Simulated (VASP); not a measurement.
# ZrNbTe3 (P6/mmm) in VASP: single point with PBE

Aim: the single point of ZrNbTe3 with PBE.

Everything below comes from runs of VASP 6.6.1. Logs are shortened: lines on timing, memory, paths and dates and some standing lists are left out, and cuts for length are marked.

## Step 1: The cell of the first run

Symmetry: P6/mmm, No. 191, hexagonal system. The conventional cell has a = 6.209 Å, b = 6.209 Å, c = 5.086 Å, α = 90.00°, β = 90.00°, γ = 120.00°. Zr (site symmetry 6/mmm) has 2 Nb at 2.54 Å within 3.4 Å. Within 3.4 Å of Nb (site symmetry 6/mmm) lie 2 Zr at 2.54 Å and 6 Te at 3.10 Å. Within 4.1 Å of Te (site symmetry mmm) lie 4 Te at 3.10 Å and 2 Nb at 3.10 Å and 4 Zr at 4.01 Å.

The cell was generated, and may not be a known phase.

## Step 2: Single point, PBE

Contents of INCAR:

```
SYSTEM = ZrNbTe3
  PREC = Accurate
  ENCUT = 500
  EDIFF = 1E-6
  ISMEAR = 0
  SIGMA = 0.2
  LREAL = .False.
  LASPH = .True.
  NELM = 120
  ALGO = Normal
  ISIF = 2
  LWAVE = .False.
  LCHARG = .True.
  GGA = PE
  LELF = .True.
  LVHAR = .True.
  NBANDS = 30
  GGA_COMPAT = .False.
```

Contents of KPOINTS:

```
Automatic mesh
0
Gamma
  4 4 3
  0 0 0
```

Contents of POSCAR:

```
ZrNbTe3
1.0
    6.2089443571      0.0000000000      0.0000000000
   -3.1044721786      5.3771035440      0.0000000000
    0.0000000000      0.0000000000      5.0859276079
Zr Nb Te
1 1 3
Direct
    0.0000000000      0.0000000000      0.0000000000
    0.0000000000      0.0000000000      0.5000000000
    0.5000000091      0.4999999909      0.5000000000
    0.5000000091      1.0000000181      0.5000000000
   -0.0000000181      0.4999999909      0.5000000000
```

Potentials or basis: VASP PAW PBE potentials, release 64 (Zr_sv, Nb_sv, Te).

On the command line:

```console
cat potpaw_PBE.64/Zr_sv/POTCAR potpaw_PBE.64/Nb_sv/POTCAR potpaw_PBE.64/Te/POTCAR > POTCAR
mpirun -np 1 vasp_std > vasp.out
```

OUTCAR:

```text
SYSTEM = ZrNbTe3
   PREC = Accurate
   ENCUT = 500
   EDIFF = 1E-6
   ISMEAR = 0
   LREAL = .False.
   LASPH = .True.
   NELM = 120
   ISIF = 2
   GGA = PE

 ion  position               nearest neighbor table
   1  0.000  0.000  0.000-   2 2.54   2 2.54
   2  0.000  0.000  0.500-   1 2.54   1 2.54   4 3.10   5 3.10   3 3.10   3 3.10   4 3.10   5 3.10

   3  0.500  0.500  0.500-   5 3.10   4 3.10   2 3.10   2 3.10   5 3.10   4 3.10
   4  0.500  0.000  0.500-   5 3.10   3 3.10   2 3.10   2 3.10   5 3.10   3 3.10
   5  1.000  0.500  0.500-   3 3.10   4 3.10   2 3.10   2 3.10   3 3.10   4 3.10

  LATTYP: Found a hexagonal cell.
 ALAT       =     6.2089443571
 C/A-ratio  =     0.8191291974

  Lattice vectors:

 A1 = (   6.2089443571,   0.0000000000,   0.0000000000)
 A2 = (  -3.1044721786,   5.3771035440,   0.0000000000)
 A3 = (   0.0000000000,   0.0000000000,   5.0859276079)

Analysis of symmetry for initial positions (statically):
=====================================================================
 Subroutine PRICEL returns:
 Original cell was already a primitive cell.

 Routine SETGRP: Setting up the symmetry group for a
 hexagonal supercell.

 Subroutine GETGRP returns: Found 24 space group operations
 (whereof 24 operations were pure point group operations)
 out of a pool of 24 trial point group operations.

The static configuration has the point symmetry D_6h.

Analysis of symmetry for dynamics (positions and initial velocities):
=====================================================================
 Subroutine PRICEL returns:
 Original cell was already a primitive cell.

 Routine SETGRP: Setting up the symmetry group for a
 hexagonal supercell.

 Subroutine GETGRP returns: Found 24 space group operations
 (whereof 24 operations were pure point group operations)
 out of a pool of 24 trial point group operations.

The dynamic configuration has the point symmetry D_6h.

 Subroutine INISYM returns: Found 24 space group operations
 (whereof 24 operations are pure point group operations),
 and found     1 'primitive' translations

----------------------------------------------------------------------------------------

                                     Primitive cell

  volume of cell :     169.7995

  direct lattice vectors                    reciprocal lattice vectors
     6.208944357  0.000000000  0.000000000     0.161057974  0.092986865  0.000000000
    -3.104472179  5.377103544  0.000000000     0.000000000  0.185973730  0.000000000
     0.000000000  0.000000000  5.085927608     0.000000000  0.000000000  0.196620966

  length of vectors
     6.208944357  6.208944357  5.085927608     0.185973730  0.185973730  0.196620966

  position of ions in fractional coordinates (direct lattice)
     0.000000000  0.000000000  0.000000000
     0.000000000  0.000000000  0.500000000
     0.500000009  0.499999991  0.500000000
     0.500000009  0.000000018  0.500000000
     0.999999982  0.499999991  0.500000000

  ion indices of the primitive-cell ions
   primitive index   ion index
                 1           1
                 2           2
                 3           3
                 4           4
                 5           5

----------------------------------------------------------------------------------------

 KPOINTS: Automatic mesh

Automatic generation of k-mesh.
 Grid dimensions read from file:
 generate k-points for:    4    4    3

 Generating k-lattice:

  Cartesian coordinates                     Fractional coordinates (reciprocal lattice)
     0.040264494  0.023246716  0.000000000     0.250000000  0.000000000  0.000000000
     0.000000000  0.046493432  0.000000000     0.000000000  0.250000000  0.000000000
     0.000000000  0.000000000  0.065540322     0.000000000  0.000000000  0.333333333

  Length of vectors
     0.046493432  0.046493432  0.065540322

  Shift w.r.t. Gamma in fractional coordinates (k-lattice)
     0.000000000  0.000000000  0.000000000

 Subroutine IBZKPT returns following result:
 ===========================================

 Found      8 irreducible k-points:

 Following reciprocal coordinates:
            Coordinates               Weight
  0.000000  0.000000  0.000000      1.000000
  0.250000  0.000000  0.000000      6.000000
  0.500000  0.000000  0.000000      3.000000
  0.250000  0.250000  0.000000      6.000000
  0.000000  0.000000  0.333333      2.000000
  0.250000  0.000000  0.333333     12.000000
  0.500000  0.000000  0.333333      6.000000
  0.250000  0.250000  0.333333     12.000000
   k-points           NKPTS =      8   k-points in BZ     NKDIM =      8   number of bands    NBANDS=     30
   number of dos      NEDOS =    301   number of ions     NIONS =      5
   total plane-waves  NPLWV =  92160
   dimension x,y,z NGX =    48 NGY =   48 NGZ =   40
   dimension x,y,z NGXF=    96 NGYF=   96 NGZF=   80
   ions per type =               1   1   3
   NGX,Y,Z   is equivalent  to a cutoff of  12.85, 12.85, 13.07 a.u.
   NGXF,Y,Z  is equivalent  to a cutoff of  25.70, 25.70, 26.15 a.u.
 SYSTEM =  ZrNbTe3
   PREC   = accura    normal or accurate (medium, high low for compatibility)
   ISTART =      0    job   : 0-new  1-cont  2-samecut
   ICHARG =      2    charge: 1-file 2-atom 10-const
   ISPIN  =      1    spin polarized calculation?
   LNONCOLLINEAR =      F non collinear calculations
   LSORBIT =      F    spin-orbit coupling
   LASPH  =      T    aspherical Exc in radial PAW
   ENCUT  =  500.0 eV  36.75 Ry    6.06 a.u.  11.32 11.32  9.27*2*pi/ulx,y,z
   NELM   =    120;   NELMIN=  2; NELMDL= -5     # of ELM steps
   EDIFF  = 0.1E-05   stopping-criterion for ELM
   LREAL  =      F    real-space projection
   EDIFFG = 0.1E-04   stopping-criterion for IOM
   NSW    =      0    number of steps for IOM
   IBRION =     -1    ionic relax: 0-MD 1-quasi-New 2-CG
   NFREE  =      0    steps in history (QN), initial steepest desc. (CG)
   ISIF   =      2    stress and relaxation
   ISYM   =      2    0-nonsym 1-usesym 2-fastsym
   POTIM  = 0.5000    time-step for ionic-motion
   TEBEG  =    0.0;   TEEND  =   0.0 temperature during run
   PSTRESS=    0.0 pullay stress
   NELECT =      43.0000    total number of electrons
   NUPDOWN=      -1.0000    fix difference up-down
   EMIN   =  10.00;   EMAX   =-10.00  energy-range for DOS
   EFERMI =   0.00;   METHOD = LEGACY
   ISMEAR =     0;   SIGMA  =   0.20  broadening in eV -4-tet -1-fermi 0-gaus
   EFERMI_NEDOS =   21; number of points for ismear=-14 and -15
   IALGO  =     38    algorithm
   IMIX   =      4    mixing-type and parameters
     AMIX     =   0.40;   BMIX     =  1.00
     AMIX_MAG =   1.60;   BMIX_MAG =  1.00
  volume/ion in A,a.u.               =      33.96       229.17
  Fermi-wavevector in a.u.,A,eV,Ry     =   1.035743  1.957271 14.595848  1.072765
  Thomas-Fermi vector in A             =   2.170101
   LORBIT       =      0    0 simple, 1 ext, 2 COOP (PROOUT), +10 PAW based schemes
   GGA     = PE    functional components
   LHFCALC =     F    Hartree Fock is set to
   AEXX    =    0.0000 exact exchange contribution
   IVDW    =     0    specifies the selected vdW correction
   LEPSILON=     F    determine dielectric tensor
   LRPA    =     F    only Hartree local field effects (RPA)
 non-spin polarized calculation
 Gauss-broadening in eV      SIGMA  =   0.20
  energy-cutoff  :      500.00
  volume of cell :      169.80
 maximum number of plane-waves:      4327
 NGX is ok and might be reduce to    48

 number of electron      42.9999997 magnetization

 Free energy of the ion-electron system (eV)
  ---------------------------------------------------
  ext. energy  EPLUGINS =         0.00000000
  ---------------------------------------------------
  free energy    TOTEN  =       -24.77289730 eV

  energy without entropy =      -24.70690256  energy(sigma->0) =      -24.73989993

 E-fermi :   5.7291     XC(G=0):  -8.8580

 val. band max:        5.7243046604   @ k =   0.5000   0.0000   0.0000
 cond. band min:       5.7499504371   @ k =   0.5000   0.0000   0.0000
 fundamental gap:      0.0256457767
 Fermi energy:         5.7291205464

 k-point     1 :       0.0000    0.0000    0.0000
  band No.  band energies     occupation
      1     -48.9248      2.00000
      2     -43.6437      2.00000
      3     -25.2437      2.00000
      4     -25.2437      2.00000
      5     -25.1429      2.00000
      6     -21.8976      2.00000
[... 22 lines left out ...]
     29       8.6009      0.00000
     30      10.5350      0.00000

 k-point     2 :       0.2500    0.0000    0.0000
  band No.  band energies     occupation
      1     -48.9248      2.00000
      2     -43.6437      2.00000
      3     -25.2437      2.00000
      4     -25.2437      2.00000
      5     -25.1428      2.00000
      6     -21.8976      2.00000
[... 22 lines left out ...]
     29       8.7624      0.00000
     30       9.2354      0.00000

 k-point     3 :       0.5000    0.0000    0.0000
  band No.  band energies     occupation
      1     -48.9248      2.00000
      2     -43.6437      2.00000
      3     -25.2436      2.00000
      4     -25.2436      2.00000
      5     -25.1428      2.00000
      6     -21.8977      2.00000
[... 22 lines left out ...]
     29       9.4735      0.00000
     30       9.8633      0.00000

 k-point     4 :       0.2500    0.2500    0.0000
  band No.  band energies     occupation
      1     -48.9248      2.00000
      2     -43.6437      2.00000
      3     -25.2436      2.00000
      4     -25.2436      2.00000
      5     -25.1428      2.00000
      6     -21.8977      2.00000
[... 22 lines left out ...]
     29       8.5161      0.00000
     30       9.2007      0.00000

 k-point     5 :       0.0000    0.0000    0.3333
  band No.  band energies     occupation
      1     -48.9214      2.00000
      2     -43.6553      2.00000
      3     -25.2388      2.00000
      4     -25.2388      2.00000
      5     -24.8668      2.00000
      6     -21.9073      2.00000
[... 22 lines left out ...]
     29       7.6094      0.00000
     30       8.9694      0.00000

 k-point     6 :       0.2500    0.0000    0.3333
  band No.  band energies     occupation
      1     -48.9214      2.00000
      2     -43.6553      2.00000
      3     -25.2388      2.00000
      4     -25.2388      2.00000
      5     -24.8668      2.00000
      6     -21.9074      2.00000
[... 22 lines left out ...]
     29       8.0661      0.00000
     30       8.4934      0.00000

 k-point     7 :       0.5000    0.0000    0.3333
  band No.  band energies     occupation
      1     -48.9214      2.00000
      2     -43.6553      2.00000
      3     -25.2387      2.00000
      4     -25.2387      2.00000
      5     -24.8668      2.00000
      6     -21.9075      2.00000
[... 22 lines left out ...]
     29       7.9827      0.00000
     30       9.0235      0.00000

 k-point     8 :       0.2500    0.2500    0.3333
  band No.  band energies     occupation
      1     -48.9214      2.00000
      2     -43.6553      2.00000
      3     -25.2387      2.00000
      4     -25.2387      2.00000
      5     -24.8668      2.00000
      6     -21.9074      2.00000
[... 22 lines left out ...]
     29       8.3074      0.00000
     30       8.7037      0.00000

------------------------ aborting loop because EDIFF is reached ----------------------------------------

  FORCE on cell =-STRESS in cart. coord.  units (eV):
  Direction    XX          YY          ZZ          XY          YZ          ZX
  --------------------------------------------------------------------------------------
  -------------------------------------------------------------------------------------
  Total        0.1116029      0.1116029      0.0919090     -0.0000000     -0.0000000      0.0000000
  in kB        1.0530515      1.0530515      0.8672257     -0.0000000     -0.0000000      0.0000000
  external PRESSURE =       0.9911095 kB  Pullay stress =       0.0000000 kB

 VOLUME and BASIS-vectors are now :
 -----------------------------------------------------------------------------
  energy-cutoff  :      500.00
  volume of cell :      169.80
      direct lattice vectors                 reciprocal lattice vectors
     6.208944357  0.000000000  0.000000000     0.161057974  0.092986865  0.000000000
    -3.104472179  5.377103544  0.000000000     0.000000000  0.185973730  0.000000000
     0.000000000  0.000000000  5.085927608     0.000000000  0.000000000  0.196620966

 POSITION                                       TOTAL-FORCE (eV/Angst)
 -----------------------------------------------------------------------------------
      0.00000      0.00000      0.00000         0.000000      0.000000      0.000000
      0.00000      0.00000      2.54296         0.000000      0.000000      0.000000
      1.55224      2.68855      2.54296        -0.000000      0.000000      0.000000
      3.10447      0.00000      2.54296        -0.000000      0.000000      0.000000
      4.65671      2.68855      2.54296        -0.000000      0.000000      0.000000
 -----------------------------------------------------------------------------------
    total drift:                               -0.000000      0.000000     -0.000000

  FREE ENERGIE OF THE ION-ELECTRON SYSTEM (eV)
  ---------------------------------------------------
  free  energy   TOTEN  =       -24.7728972990 eV

  energy  without entropy=      -24.7069025594  energy(sigma->0) =      -24.73989993
```

Wall time 57 s (1 thread of Intel Xeon (Emerald Rapids), shared host); peak memory 0.3 GiB.

What came out:

| Item | Value |
| --- | --- |
| Free energy | -24.7729 eV |
| Pressure | 0.1 GPa |
| Band gap on the k mesh | zero (an odd number of electrons rules out a gap without spin polarisation) |

Levels at points of the mesh, in eV from the Fermi level:
| k point | band 18 | band 19 | band 20 | band 21 | band 22 | band 23 | band 24 | band 25 |
| --- | --- | --- | --- | --- | --- | --- | --- | --- |
| (0.00, 0.00, 0.00) | -2.00 | -0.67 | -0.67 | -0.50 | 0.11 | 0.11 | 0.89 | 1.27 |
| (0.50, 0.00, 0.00) | -2.20 | -1.95 | -1.86 | -0.53 | 0.00 | 0.02 | 1.11 | 1.23 |

Caveat: the k points lie up to 0.41 Å⁻¹ apart, too coarse for converged energies and pressures of a metal; spin-orbit coupling is left out, which moves the levels of the heavy elements; an odd number of electrons without spin polarisation forces a metal; a magnetic or distorted state may lie lower.

The gap in the log of VASP goes by the Fermi energy; the results here count the filled bands.